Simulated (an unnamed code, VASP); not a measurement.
Two plane-wave programs on HfS2

Contents of INCAR:

```
SYSTEM = HfS2
PREC = Accurate
ENCUT = 400
EDIFF = 1E-6
ISMEAR = 0
SIGMA = 0.04
LREAL = .FALSE.
LASPH = .TRUE.
NELM = 120
ALGO = Normal
ISIF = 2
LWAVE = .FALSE.
LCHARG = .TRUE.
LDIPOL = .TRUE.
IDIPOL = 3
DIPOL = 0.5 0.5 0.385
GGA = RE
IVDW = 12
LELF = .TRUE.
LVHAR = .TRUE.
LVACPOTAV = .TRUE.
NBANDS = 18
GGA_COMPAT = .FALSE.
NELMDL = -8
```

KPOINTS

```
Automatic mesh
0
G
  12 12 1
  0 0 0
```

POSCAR

```
HfS2
1.0
    3.6490103265      0.0000000000      0.0000000000
   -1.8245051632      3.1601356414      0.0000000000
    0.0000000000      0.0000000000     23.7000000000
S Hf
2 1
Direct
    0.3333333333      0.6666666667      0.3239678058
    0.6666666667      0.3333333333      0.4455692176
    0.0000000000      0.0000000000      0.3849584350
```

Input for the unnamed code:

```yaml
crystal:
  lattice:
    - [3.6490103265, 0.0, 0.0]
    - [-1.8245051632, 3.1601356414, 0.0]
    - [0.0, 0.0, 23.7]
  atoms:
    - { symbol: S, position: [0.3333333333, 0.6666666667, 0.3239678058] }
    - { symbol: Hf, position: [0.0, 0.0, 0.384958435] }
    - { symbol: S, position: [0.6666666667, 0.3333333333, 0.4455692176] }
basis:
  ecutwfc: 420
kpoints:
  mp_grid: { grid: [12, 12, 1] }
hamiltonian:
  xc: revpbe
  dispersion: d3bj
  pseudopotentials: { kind: paw, paw: { folder: soft_1 } }
scf:
  occupations: { method: gaussian, width: 0.04 }
  n_extra_bands: 7
  max_iter: 160
output:
  forces: true
  eigenvalues: true
  write_density: true
  write_potential: true
  elf: true
  volumetric_format: npy
efield:
  axis: 3
  dipole_correction: true
```

Alike in both runs: task single point; functional revPBE; dispersion D3(BJ); k mesh 12 × 12 × 1; occupations gaussian, width 0.04 eV; no spin polarisation.

|  | VASP | unnamed code |
| --- | --- | --- |
| version | VASP 6.6.1 | unnamed code |
| potentials or method | VASP PAW PBE potentials, release 64 (S, Hf_pv), cutoff 400 eV | scalar-relativistic, plane waves, PAW |
| valence electrons in the cell | 22 | 38 |

The unnamed code gave:

```
gap on the k mesh at the Fermi level (eV) : 1.37
least direct gap on the mesh (eV)         : 2.12
rms of the force components (eV/Å)        : 0.044
```

Problem. Estimate VASP's values.

Solution. gap on the k mesh at the Fermi level (eV): 1.38; least direct gap on the mesh (eV): 2.14; rms of the force components (eV/Å): 0.032.

VASP's potentials were made for PBE, not for revPBE. VASP's potentials hold 22 valence electrons a cell and the unnamed code's 38, so a difference there can come from the potentials and not from the codes. The unnamed code's warnings: xc potential rough in thin density.

Spin-orbit coupling is off throughout.

Run times:

|  | unnamed code | VASP |
| --- | --- | --- |
| wall time | 9.8 s | not given |
| run on | 2 threads | 1 core |
| processor | Arm Neoverse V1 | Intel Xeon 8259CL |
| launch command | `dft run input.yaml --threads 2 --pin off --max-ram 5120MiB --backend cpu --events-out ev --progress --plain --runs-dir out` | `mpirun -np 1 vasp_std > vasp.out` |

Each time is that of a single run on a shared host, so it is rough. A time includes anything else that the run computed. The unnamed code was a development build. These times show the scale of the cost.
